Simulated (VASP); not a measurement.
Input of a VASP 6.6.1 run:

Contents of INCAR:

```
PREC = Accurate
ENCUT = 520
EDIFF = 1E-6
ISMEAR = 0
SIGMA = 0.05
LREAL = False
LASPH = True
NELM = 80
ALGO = Normal
ISIF = 2
LWAVE = False
LCHARG = True
GGA = PS
LELF = True
LVHAR = True
NBANDS = 26
```

The input KPOINTS:

```
Automatic mesh
0
Gamma
  6 6 10
```

Contents of POSCAR:

```
BN
1.0
    4.4972000000      0.0000000000      0.0000000000
    0.0000000000      4.4972000000      0.0000000000
    0.0000000000      0.0000000000      2.2335000000
B N
4 4
Direct
    0.1741337327      0.8258662673      0.5000000000
    0.3258662673      0.3258662673      0.0000000000
    0.6741337327      0.6741337327      0.0000000000
    0.8258662673      0.1741337327      0.5000000000
    0.8123909516      0.8123909516      0.5000000000
    0.3123909516      0.6876090484      0.0000000000
    0.6876090484      0.3123909516      0.0000000000
    0.1876090484      0.1876090484      0.5000000000
```

Potentials or basis: VASP PAW PBE potentials, release 64 (B, N).

Launch:

```sh
$ cat potpaw_PBE.64/B/POTCAR potpaw_PBE.64/N/POTCAR > POTCAR
$ mpirun -np 1 vasp_std > vasp.out
```

Q: Predict the largest force.

A: 1.852 eV/Å.

Q: Estimate the band gap on the k mesh.

A: 3.66 eV (least direct gap 5.00 eV).

Q: What does it give for the pressure?

A: 51.5 GPa.

Stress tensor (GPa, compression positive):
```
 -6.76   0.00   0.00
  0.00  -6.76   0.00
  0.00   0.00 167.98
```

Caveat: the stress differs along the axes, from -7 to 168 GPa; the PAW data sets were made with another functional, which shifts forces and pressure a little. A k mesh can miss the band edges.

Timing: the PBEsol single point behind this (8 atoms in its input) needed 70 s of wall time on one MPI rank of Intel Xeon Platinum 8375C (Ice Lake). The host was shared with other jobs, which can slow a run.
